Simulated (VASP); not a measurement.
# As in VASP: single point with PBEsol+D3(BJ)

Aim: the single point of As with PBEsol+D3(BJ).

Program: VASP 6.6.1. These are calculated values, not measurements. Logs are shortened: lines on timing, memory, paths and dates and some standing lists are left out, and cuts for length are marked.

## Step 1: The cell of the first run

The cell holds a slab with vacuum, 2 atoms: a = 3.450 Å, b = 3.450 Å, c = 23.240 Å, α = 90.00°, β = 90.00°, γ = 120.00°.

## Step 2: Single point, PBEsol+D3(BJ)

The input, INCAR:

```
SYSTEM = As
ALGO = Normal
DIPOL = 0.5 0.5 0.640
EDIFF = 1E-6
ENCUT = 400
GGA = PS
GGA_COMPAT = .FALSE.
IDIPOL = 3
ISIF = 2
ISMEAR = 0
IVDW = 12
LASPH = .TRUE.
LCHARG = .TRUE.
LDIPOL = .TRUE.
LELF = .TRUE.
LREAL = .FALSE.
LVACPOTAV = .TRUE.
LVHAR = .TRUE.
LWAVE = .FALSE.
NBANDS = 12
NELM = 120
NELMDL = -8
PREC = Accurate
SIGMA = 0.04
```

The input, KPOINTS:

```
k-points
0
G
  12 12 1
  0 0 0
```

The input, POSCAR:

```
As
1.0
    3.4500125046      0.0000000000      0.0000000000
   -1.7250062523      2.9877984723      0.0000000000
    0.0000000000      0.0000000000     23.2400000000
As
2
Direct
    0.3333333333      0.6666666667      0.6092743144
    0.6666666667      0.3333333333      0.6702999347
```

Potentials or basis: VASP PAW PBE potentials, release 64 (As).

The run is started by

```bash
> cat potpaw_PBE.64/As/POTCAR > POTCAR
> mpirun -np 1 vasp_std > vasp.out
```

OUTCAR:

```text
SYSTEM = As
   EDIFF = 1E-6
   ENCUT = 400
   GGA = PS
   ISIF = 2
   ISMEAR = 0
   IVDW = 12
   LASPH = .TRUE.
   LREAL = .FALSE.
   NELM = 120
   NELMDL = -8
   PREC = Accurate
 IVDW          = 12

 ion  position               nearest neighbor table
   1  0.333  0.667  0.609-   2 2.45   2 2.45   2 2.45
   2  0.667  0.333  0.670-   1 2.45   1 2.45   1 2.45

  LATTYP: Found a hexagonal cell.
 ALAT       =     3.4500125046
 C/A-ratio  =     6.7362074685

  Lattice vectors:

 A1 = (   3.4500125046,   0.0000000000,   0.0000000000)
 A2 = (  -1.7250062523,   2.9877984723,   0.0000000000)
 A3 = (   0.0000000000,   0.0000000000,  23.2400000000)

Analysis of symmetry for initial positions (statically):
=====================================================================
 Subroutine PRICEL returns:
 Original cell was already a primitive cell.

 Routine SETGRP: Setting up the symmetry group for a
 hexagonal supercell.

 Subroutine GETGRP returns: Found 12 space group operations
 (whereof  6 operations were pure point group operations)
 out of a pool of 24 trial point group operations.

The static configuration has the point symmetry C_3v.
 The point group associated with its full space group is D_3d.

Analysis of symmetry for dynamics (positions and initial velocities):
=====================================================================
 Subroutine PRICEL returns:
 Original cell was already a primitive cell.

 Routine SETGRP: Setting up the symmetry group for a
 hexagonal supercell.

 Subroutine GETGRP returns: Found 12 space group operations
 (whereof  6 operations were pure point group operations)
 out of a pool of 24 trial point group operations.

The dynamic configuration has the point symmetry C_3v.
 The point group associated with its full space group is D_3d.

 Subroutine INISYM returns: Found 12 space group operations
 (whereof  6 operations are pure point group operations),
 and found     1 'primitive' translations

----------------------------------------------------------------------------------------

                                     Primitive cell

  volume of cell :     239.5566

  direct lattice vectors                    reciprocal lattice vectors
     3.450012505  0.000000000  0.000000000     0.289854022  0.167347298  0.000000000
    -1.725006252  2.987798472  0.000000000     0.000000000  0.334694595  0.000000000
     0.000000000  0.000000000 23.240000000     0.000000000  0.000000000  0.043029260

  length of vectors
     3.450012505  3.450012505 23.240000000     0.334694595  0.334694595  0.043029260

  position of ions in fractional coordinates (direct lattice)
     0.333333333  0.666666667  0.609274314
     0.666666667  0.333333333  0.670299935

  ion indices of the primitive-cell ions
   primitive index   ion index
                 1           1
                 2           2

----------------------------------------------------------------------------------------

 KPOINTS: k-points

Automatic generation of k-mesh.
 Grid dimensions read from file:
 generate k-points for:   12   12    1

 Generating k-lattice:

  Cartesian coordinates                     Fractional coordinates (reciprocal lattice)
     0.024154502  0.013945608  0.000000000     0.083333333  0.000000000  0.000000000
     0.000000000  0.027891216  0.000000000     0.000000000  0.083333333  0.000000000
     0.000000000  0.000000000  0.043029260     0.000000000  0.000000000  1.000000000

  Length of vectors
     0.027891216  0.027891216  0.043029260

  Shift w.r.t. Gamma in fractional coordinates (k-lattice)
     0.000000000  0.000000000  0.000000000

 Subroutine IBZKPT returns following result:
 ===========================================

 Found     19 irreducible k-points:

 Following reciprocal coordinates:
            Coordinates               Weight
  0.000000  0.000000  0.000000      1.000000
  0.083333 -0.000000  0.000000      6.000000
  0.166667 -0.000000  0.000000      6.000000
  0.250000 -0.000000  0.000000      6.000000
  0.333333 -0.000000  0.000000      6.000000
  0.416667 -0.000000  0.000000      6.000000
[... 11 lines left out ...]
  0.333333  0.250000  0.000000     12.000000
  0.333333  0.333333  0.000000      2.000000
   k-points           NKPTS =     19   k-points in BZ     NKDIM =     19   number of bands    NBANDS=     12
   number of dos      NEDOS =    301   number of ions     NIONS =      2
   total plane-waves  NPLWV =  92160
   dimension x,y,z NGX =    24 NGY =   24 NGZ =  160
   dimension x,y,z NGXF=    48 NGYF=   48 NGZF=  320
   ions per type =               2
   NGX,Y,Z   is equivalent  to a cutoff of  11.56, 11.56, 11.45 a.u.
   NGXF,Y,Z  is equivalent  to a cutoff of  23.13, 23.13, 22.89 a.u.
 SYSTEM =  As
   PREC   = accura    normal or accurate (medium, high low for compatibility)
   ISTART =      0    job   : 0-new  1-cont  2-samecut
   ICHARG =      2    charge: 1-file 2-atom 10-const
   ISPIN  =      1    spin polarized calculation?
   LNONCOLLINEAR =      F non collinear calculations
   LSORBIT =      F    spin-orbit coupling
   LASPH  =      T    aspherical Exc in radial PAW
   ENCUT  =  400.0 eV  29.40 Ry    5.42 a.u.   5.63  5.63 37.90*2*pi/ulx,y,z
   NELM   =    120;   NELMIN=  2; NELMDL= -8     # of ELM steps
   EDIFF  = 0.1E-05   stopping-criterion for ELM
   LREAL  =      F    real-space projection
   EDIFFG = 0.1E-04   stopping-criterion for IOM
   NSW    =      0    number of steps for IOM
   IBRION =     -1    ionic relax: 0-MD 1-quasi-New 2-CG
   NFREE  =      0    steps in history (QN), initial steepest desc. (CG)
   ISIF   =      2    stress and relaxation
   ISYM   =      2    0-nonsym 1-usesym 2-fastsym
   POTIM  = 0.5000    time-step for ionic-motion
   TEBEG  =    0.0;   TEEND  =   0.0 temperature during run
   PSTRESS=    0.0 pullay stress
   NELECT =      10.0000    total number of electrons
   NUPDOWN=      -1.0000    fix difference up-down
   EMIN   =  10.00;   EMAX   =-10.00  energy-range for DOS
   EFERMI =   0.00;   METHOD = LEGACY
   ISMEAR =     0;   SIGMA  =   0.04  broadening in eV -4-tet -1-fermi 0-gaus
   EFERMI_NEDOS =   21; number of points for ismear=-14 and -15
   IALGO  =     38    algorithm
   IMIX   =      4    mixing-type and parameters
     AMIX     =   0.40;   BMIX     =  1.00
     AMIX_MAG =   1.60;   BMIX_MAG =  1.00
  volume/ion in A,a.u.               =     119.78       808.30
  Fermi-wavevector in a.u.,A,eV,Ry     =   0.567900  1.073176  4.388026  0.322511
  Thomas-Fermi vector in A             =   1.606904
   LORBIT       =      0    0 simple, 1 ext, 2 COOP (PROOUT), +10 PAW based schemes
   GGA     = PS    functional components
   LHFCALC =     F    Hartree Fock is set to
   AEXX    =    0.0000 exact exchange contribution
   IVDW    =    12    specifies the selected vdW correction
   LEPSILON=     F    determine dielectric tensor
   LRPA    =     F    only Hartree local field effects (RPA)
 non-spin polarized calculation
 Gauss-broadening in eV      SIGMA  =   0.04
  energy-cutoff  :      400.00
  volume of cell :      239.56
 maximum number of plane-waves:      4389
 NGX is ok and might be reduce to    24

 number of electron      10.0000000 magnetization

 dipolmoment           0.000000      0.000000     -0.000000 electrons x Angstroem

 number of electron       9.9999999 magnetization

 dipolmoment           0.000000      0.000000      0.000001 electrons x Angstroem

 Free energy of the ion-electron system (eV)
  ---------------------------------------------------
  ext. energy  EPLUGINS =         0.00000000
  ---------------------------------------------------
  free energy    TOTEN  =        -9.97391303 eV

  energy without entropy =       -9.97391303  energy(sigma->0) =       -9.97391303

 E-fermi :  -3.0067     XC(G=0):  -2.3384

 val. band max:       -3.1826745633   @ k =   0.0000   0.0000   0.0000
 cond. band min:      -2.0356542042   @ k =   0.3333  -0.0000   0.0000
 fundamental gap:      1.1470203591
 Fermi energy:        -3.0067170996

 k-point     1 :       0.0000    0.0000    0.0000
  band No.  band energies     occupation
      1     -17.7440      2.00000
      2     -11.0795      2.00000
      3      -4.5672      2.00000
      4      -3.1827      2.00000
      5      -3.1827      2.00000
      6      -0.8652      0.00000
      7       0.3451      0.00000
      8       0.3451      0.00000
      9       1.2709      0.00000
     10       1.5128      0.00000
     11       2.0492      0.00000
     12       2.4121      0.00000

 k-point     2 :       0.0833   -0.0000    0.0000
  band No.  band energies     occupation
      1     -17.6394      2.00000
      2     -11.0337      2.00000
      3      -4.5012      2.00000
      4      -4.2047      2.00000
      5      -3.4359      2.00000
      6      -0.3824      0.00000
      7       0.2988      0.00000
      8       0.5876      0.00000
      9       1.4709      0.00000
     10       1.6336      0.00000
     11       2.1650      0.00000
     12       2.5407      0.00000

 k-point     3 :       0.1667   -0.0000    0.0000
  band No.  band energies     occupation
      1     -17.3285      2.00000
      2     -10.9392      2.00000
      3      -5.7944      2.00000
      4      -4.3347      2.00000
      5      -3.9820      2.00000
      6      -1.0439      0.00000
      7       0.9900      0.00000
      8       1.0241      0.00000
      9       1.8516      0.00000
     10       2.0759      0.00000
     11       2.5178      0.00000
     12       2.8939      0.00000
[... 211 lines left out ...]
 k-point    18 :       0.3333    0.2500    0.0000
  band No.  band energies     occupation
      1     -14.3827      2.00000
      2     -13.0075      2.00000
      3      -8.1229      2.00000
      4      -6.3267      2.00000
      5      -5.3037      2.00000
      6      -1.6413      0.00000
      7       0.4845      0.00000
      8       1.3327      0.00000
      9       4.5026      0.00000
     10       4.9204      0.00000
     11       5.2891      0.00000
     12       5.9292      0.00000

 k-point    19 :       0.3333    0.3333    0.0000
  band No.  band energies     occupation
      1     -13.6663      2.00000
      2     -13.6663      2.00000
      3      -8.4081      2.00000
      4      -5.7806      2.00000
      5      -5.7806      2.00000
      6      -1.9485      0.00000
      7       1.0564      0.00000
      8       1.0564      0.00000
      9       4.5659      0.00000
     10       5.9787      0.00000
     11       5.9787      0.00000
     12       6.6908      0.00000

------------------------ aborting loop because EDIFF is reached ----------------------------------------

 Edisp (eV)   -0.33800

 E8    (eV) :    -0.2259

  FORCE on cell =-STRESS in cart. coord.  units (eV):
  Direction    XX          YY          ZZ          XY          YZ          ZX
  --------------------------------------------------------------------------------------
  -------------------------------------------------------------------------------------
  Total       1.03991     1.03991     0.11637     0.00000     0.00000     0.00000
  in kB       6.95503     6.95503     0.77828     0.00000     0.00000     0.00000
  external pressure =        4.90 kB  Pullay stress =        0.00 kB

 VOLUME and BASIS-vectors are now :
 -----------------------------------------------------------------------------
  energy-cutoff  :      400.00
  volume of cell :      239.56
      direct lattice vectors                 reciprocal lattice vectors
     3.450012505  0.000000000  0.000000000     0.289854022  0.167347298  0.000000000
    -1.725006252  2.987798472  0.000000000     0.000000000  0.334694595  0.000000000
     0.000000000  0.000000000 23.240000000     0.000000000  0.000000000  0.043029260

 POSITION                                       TOTAL-FORCE (eV/Angst)
 -----------------------------------------------------------------------------------
     -0.00000      1.99187     14.15954         0.000000     -0.000000     -0.088804
      1.72501      0.99593     15.57777         0.000000      0.000000      0.088804
 -----------------------------------------------------------------------------------
    total drift:                                0.000000      0.000000      0.000006

  FREE ENERGIE OF THE ION-ELECTRON SYSTEM (eV)
  ---------------------------------------------------
  free  energy   TOTEN  =       -10.3119100793 eV

  energy  without entropy=      -10.3119100793  energy(sigma->0) =      -10.31191008

 vacuum level on the upper side and lower side of the slab         1.740         1.740
```

It took 51 s on 1 thread of Intel Xeon 8481C, shared host; peak memory 0.29 GiB.

What came out:

```yaml
Free_energy: -10.3119 eV
Largest_force: 0.089 eV/Å
Band_gap_on_the_k_mesh: 1.15 eV (least direct gap 2.32 eV)
Dispersion_energy_per_atom: -0.169 eV
```

Forces in eV/Å, atoms in the order of the input:
```
As   0.000  0.000 -0.089
As   0.000  0.000  0.089
```

Levels at points of the mesh, in eV from the valence-band top:
| k point | band 1 | band 2 | band 3 | band 4 | band 5 | band 6 | band 7 | band 8 | band 9 | band 10 |
| --- | --- | --- | --- | --- | --- | --- | --- | --- | --- | --- |
| (0.00, 0.00, 0.00) | -14.56 | -7.90 | -1.38 | 0.00 | 0.00 | 2.32 | 3.53 | 3.53 | 4.45 | 4.70 |
| (0.50, 0.00, 0.00) | -11.73 | -9.69 | -4.14 | -2.27 | -2.20 | 1.68 | 2.51 | 4.39 | 5.68 | 8.20 |

Caveat: the PAW data sets were made with another functional, which shifts forces and pressure a little.
